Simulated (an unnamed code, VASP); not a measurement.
# One calculation of TaN, two programs

The input POSCAR:

```
TaN
1.0
    2.8187081541      0.0000000000      0.0000000000
   -1.4093540771      2.4410728673      0.0000000000
    0.0000000000      0.0000000000      2.6538490686
Ta N
1 1
Direct
    0.3333333333      0.6666666667      0.5000000000
    0.0000000000      0.0000000000      0.0000000000
```

File INCAR.step1:

```
ALGO     = Normal         # electronic algorithm
EDIFF    = 1E-4           # SCF threshold, eV
ENCUT    = 520            # plane-wave cutoff, eV
GGA      = PE             # functional
ISMEAR   = 0              # smearing method
LASPH    = T              # aspherical terms in the spheres
LCHARG   = F              # write CHGCAR
LREAL    = F              # projectors in reciprocal space
LWAVE    = T              # write WAVECAR
NBANDS   = 15             # bands
NELM     = 100            # most SCF steps
PREC     = Accurate       # precision mode
SIGMA    = 0.15           # smearing width, eV
```

INCAR.step2

```
ALGO     = Normal         # electronic algorithm
EDIFF    = 1E-6           # SCF threshold, eV
ENCUT    = 520            # plane-wave cutoff, eV
ISIF     = 2              # what is computed and relaxed
ISMEAR   = 0              # smearing method
ISTART   = 1            
LASPH    = T              # aspherical terms in the spheres
LCHARG   = T              # write CHGCAR
LELF     = T              # ELF
LMIXTAU  = T            
LREAL    = F              # projectors in reciprocal space
LVHAR    = T            
LWAVE    = F              # write WAVECAR
METAGGA  = R2SCAN         # meta-GGA
NBANDS   = 15             # bands
NELM     = 100            # most SCF steps
PREC     = Accurate       # precision mode
SIGMA    = 0.15           # smearing width, eV
```

KPOINTS

```
k-points
0
Gamma
  24 24 20
```

Input for the unnamed code:

```yaml
crystal:
  lattice:
    - [2.8187081541, 0.0, 0.0]
    - [-1.4093540771, 2.4410728673, 0.0]
    - [0.0, 0.0, 2.6538490686]
  atoms:
    - { symbol: Ta, position: [0.3333333333, 0.6666666667, 0.5] }
    - { symbol: "N", position: [0.0, 0.0, 0.0] }
basis:
  ecutwfc: 500
kpoints:
  mp_grid: { grid: [24, 24, 20] }
hamiltonian:
  xc: r2scan
scf:
  occupations: { method: gaussian, width: 0.15 }
output:
  forces: true
  stress: true
  eigenvalues: true
  write_density: true
  write_potential: true
  elf: true
  volumetric_format: npy
```

Change from the starting cell: strain -0.040 along x and y, -0.080 along z, atoms carried along.

Alike in both runs: task single point; functional r2SCAN; k mesh 24 × 24 × 20; occupations gaussian, width 0.15 eV; no spin polarisation.

|  | VASP | unnamed code |
| --- | --- | --- |
| version | VASP 6.6.1 | unnamed code |
| potentials or method | VASP PAW PBE potentials, release 64 (Ta_pv, N) | scalar-relativistic, plane waves, PAW |
| plane-wave cutoff (eV) | 520 | 500 |
| valence electrons in the cell | 16 | 18 |

VASP gave:

- gap on the k mesh at the Fermi level (eV): none
- pressure (GPa): 90.2
- traceless stress, the component that is largest in VASP (GPa): 33.35

Problem. Which values does the unnamed code return?

Solution. gap on the k mesh at the Fermi level (eV): none; pressure (GPa): 86.8; traceless stress, the component that is largest in VASP (GPa): 32.90.

VASP's potentials were made for PBE, not for r2SCAN. A gap of «none» marks a metal or a gap that the smearing closes. Both programs put the cell under a high pressure, so it lies far from rest at this level. VASP's potentials hold 16 valence electrons a cell and the unnamed code's 18, so a difference there can come from the potentials and not from the codes.

Neither program's run includes spin-orbit coupling. Noted on VASP's run: the cell as given lies far from equilibrium.

How long it took:

- unnamed code: 20 s of wall time on 2 threads of an Intel Xeon Platinum 8259CL (Skylake/Cascade Lake), started by `dft run input.yaml --threads 2 --pin off --max-ram 5120MiB --backend cpu --events-out ev --progress --plain --runs-dir out`.

Each run was timed once on a host shared with other jobs, which can slow it. A time includes anything else that the run computed. The unnamed code was a development build. These times show the scale of the cost.
